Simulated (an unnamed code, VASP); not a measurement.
# Two plane-wave programs on BaCu

```
Ba Cu
1.0
     4.35649    0.00000    0.00000
    -2.17824    3.77283    0.00000
     0.00000    0.00000   24.21485
Ba Cu
2 2
Direct
  0.66667 0.33333 0.41297
  0.66667 0.33333 0.58703
  0.33333 0.66667 0.50000
  0.00000 0.00000 0.50000
```

Alike in both runs: functional PBE; dispersion D3(BJ); k mesh 9 × 9 × 1; occupations gaussian, width 0.05 eV; no spin polarisation.

The unnamed code relaxed the structure, and its values are those at the end. VASP's run is a single point on that final structure, the one shown.

```csv
,VASP,unnamed code
version,VASP 6.6.1,unnamed code
potentials or method,"VASP PAW PBE potentials, release 64 (Ba_sv, Cu), cutoff 520 eV","scalar-relativistic, plane waves, PAW"
valence electrons in the cell,42,58
```

|  | VASP | unnamed code | unnamed code less VASP |
| --- | --- | --- | --- |
| gap on the k mesh at the Fermi level (eV) | 0.18 | 0.15 | -0.022 |
| rms of the force components (eV/Å) | 0.046 | 0.005 | -0.0405 |

VASP's potentials hold 42 valence electrons a cell and the unnamed code's 58, so a difference there can come from the potentials and not from the codes.

Neither program's run includes spin-orbit coupling.

Time and hardware:

- unnamed code: 37 s of wall time on 1 thread of an Arm Neoverse V1, started by `dft run input.yaml --threads 1 --pin off --max-ram 2211MiB --backend cpu --events-out ev --progress --plain --runs-dir out`.

Each time is that of a single run on a host shared with other jobs, which can slow it. The unnamed code's time covers its whole relaxation, of 2 steps. The unnamed code was a development build.
